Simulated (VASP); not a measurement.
Wanted: the native input for a VASP 6.6.1 run.

```yaml
Task: single point
Functional: PBE
Potentials_or_basis: VASP PAW PBE potentials, release 64 (Te, Ti_sv)
Cutoff: 400 eV
k_mesh: 15 × 15 × 1
Occupations: gaussian, width 0.1 eV
Spin: no spin polarisation
Dipole_correction: yes
Further_INCAR_settings: ALGO = Normal; EDIFF = 1e-06; NBANDS = 19; NELMDL = -8
```

The structure of TiTe2 lies in POSCAR:

```
TiTe2
1.0
    3.6786895053      0.0000000000      0.0000000000
   -1.8393447526      3.1858385642      0.0000000000
    0.0000000000      0.0000000000     32.9236842428
Te Ti
2 1
Direct
    0.3333333333      0.6666666667      0.4464653861
    0.6666666667      0.3333333333      0.5535346139
    0.0000000000      0.0000000000      0.5000000000
```

These files were run (other wordings do the same):

INCAR

```
PREC     = Accurate       # precision mode
ENCUT    = 400            # plane-wave cutoff, eV
EDIFF    = 1E-6           # SCF threshold, eV
ISMEAR   = 0              # smearing method
SIGMA    = 0.1            # smearing width, eV
LREAL    = False          # projectors in reciprocal space
LASPH    = True           # aspherical terms in the spheres
NELM     = 120            # most SCF steps
ALGO     = Normal         # electronic algorithm
ISIF     = 2              # what is computed and relaxed
LWAVE    = False          # write WAVECAR
LCHARG   = False          # write CHGCAR
LDIPOL   = True         
IDIPOL   = 3            
DIPOL    = 0.5 0.5 0.500
GGA      = PE             # functional
NBANDS   = 19             # bands
GGA_COMPAT= False        
NELMDL   = -8
```

KPOINTS

```
Automatic mesh
0
Gamma
  15 15 1
```

Potentials or basis: VASP PAW PBE potentials, release 64 (Te, Ti_sv).

Run with:

```console
$ cat potpaw_PBE.64/Te/POTCAR potpaw_PBE.64/Ti_sv/POTCAR > POTCAR
$ mpirun -np 1 vasp_std > vasp.out
```

Results of the run:

```
Largest force          : 0.133 eV/Å
Band gap on the k mesh : zero (bands 12 and 13 overlap by 0.67 eV)
```

Caveat: spin-orbit coupling is left out, which moves the levels of the heavy elements.

Run time: 4.4 min on 1 thread of Intel Xeon 8481C (shared host), peak memory 0.4 GiB.
